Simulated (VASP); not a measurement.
Here is a VASP 6.6.1 calculation.

The input POSCAR:

```
CuO
1.0
    0.0000000000      2.2456892174      2.2456892174
    2.2456892174      0.0000000000      2.2456892174
    2.2456892174      2.2456892174      0.0000000000
Cu O
1 1
Direct
    0.0000000000      0.0000000000      0.0000000000
    0.2500000000      0.2500000000      0.2500000000
```

File INCAR.step1:

```
PREC = Accurate ; ENCUT = 900
ISMEAR = -1 ; SIGMA = 0.05
LREAL = F ; LASPH = T
NELM = 200 ; LMAXMIX = 4
LDAU = T ; LDAUTYPE = 2
LDAUL = 2 -1 ; LDAUU = 5.3 0
LDAUJ = 0 0 ; NBANDS = 20
GGA = PE ; ALGO = Normal
EDIFF = 1E-5 ; LWAVE = T
LCHARG = F ; GGA_COMPAT = F
```

File INCAR.step2:

```
PREC = Accurate ; ENCUT = 900
EDIFF = 1E-6 ; ISMEAR = -1
SIGMA = 0.05 ; LREAL = F
LASPH = T ; NELM = 200
ALGO = Normal ; ISIF = 2
LWAVE = F ; LCHARG = F
LMAXMIX = 4 ; LDAU = T
LDAUTYPE = 2 ; LDAUL = 2 -1
LDAUU = 5.3 0 ; LDAUJ = 0 0
LDAUPRINT = 1 ; METAGGA = R2SCAN
LMIXTAU = T ; NBANDS = 20
ISTART = 1 ; GGA_COMPAT = F
```

The input KPOINTS:

```
regular mesh
0
Gamma
  10 10 10
```

Potentials or basis: VASP PAW PBE potentials, release 64 (Cu_sv_GW, O).

Launch:

```sh
$ cat potpaw_PBE.64/Cu_sv_GW/POTCAR potpaw_PBE.64/O/POTCAR > POTCAR
$ cp INCAR.step1 INCAR
$ mpirun -np 1 vasp_std > vasp.out
$ cp INCAR.step2 INCAR
$ mpirun -np 1 vasp_std > vasp.out
```

Problem. Predict the pressure.

Solution. -3.6 GPa.

Problem. What does it give for the band gap on the k mesh?

Solution. Zero (an odd number of electrons rules out a gap without spin polarisation).

Eigenvalues of the final occupation matrices:
| site | spin | trace | eigenvalues |
| --- | --- | --- | --- |
| site 1 d | 1 | 4.51 | 0.87 0.87 0.87 0.94 0.94 |
| site 1 d | 2 | 4.51 | 0.87 0.87 0.87 0.94 0.94 |

Caveat: the cell stands under tension; the PAW data sets were made with another functional, which shifts forces and pressure a little; an odd number of electrons without spin polarisation forces a metal; a magnetic or distorted state may lie lower; U without spin polarisation on a metal has little footing.

Cost: the r2SCAN+U single point behind this (2 atoms in its input) needed 2 min of wall time on one MPI rank of Intel Xeon Platinum 8488C (Sapphire Rapids). The host was shared with other jobs.
